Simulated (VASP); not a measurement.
Set up this calculation in VASP 6.6.1, as the native input.

```yaml
Task: single point
Functional: PBEsol
Potentials_or_basis: VASP PAW PBE potentials, release 64 (Cl)
Cutoff: 500 eV
k_mesh: 18 × 18 × 18
Occupations: fermi-dirac, width 0.05 eV
Spin: no spin polarisation
Dipole_correction: no
Further_INCAR_settings: ALGO = Normal; EDIFF = 1e-06; NBANDS = 10
```

The structure of Cl lies in POSCAR:

```
Cl
1.0
   -1.4249442293      1.4249442293      1.4249442293
    1.4249442293     -1.4249442293      1.4249442293
    1.4249442293      1.4249442293     -1.4249442293
Cl
1
Direct
    0.0000000000      0.0000000000      0.0000000000
```

The input as run:

INCAR

```
ALGO = Normal
EDIFF = 1E-6
ENCUT = 500
GGA = PS
GGA_COMPAT = F
ISIF = 2
ISMEAR = -1
LASPH = T
LCHARG = F
LREAL = F
LWAVE = F
NBANDS = 10
NELM = 120
PREC = Accurate
SIGMA = 0.05
```

KPOINTS

```
k-points
0
Gamma
  18 18 18
```

Potentials or basis: VASP PAW PBE potentials, release 64 (Cl).

Launch:

```sh
$ cat potpaw_PBE.64/Cl/POTCAR > POTCAR
$ mpirun -np 1 vasp_std > vasp.out
```

Results of the run:

```yaml
Pressure: 77.7 GPa
Band_gap_on_the_k_mesh: zero (an odd number of electrons rules out a gap without spin polarisation)
```

Caveat: the cell stands under pressure; the PAW data sets were made with another functional, which shifts forces and pressure a little; an odd number of electrons without spin polarisation forces a metal; a magnetic or distorted state may lie lower.

Run time: 12 s on 1 thread of Intel Xeon 8481C (shared host), peak memory 0.13 GiB.
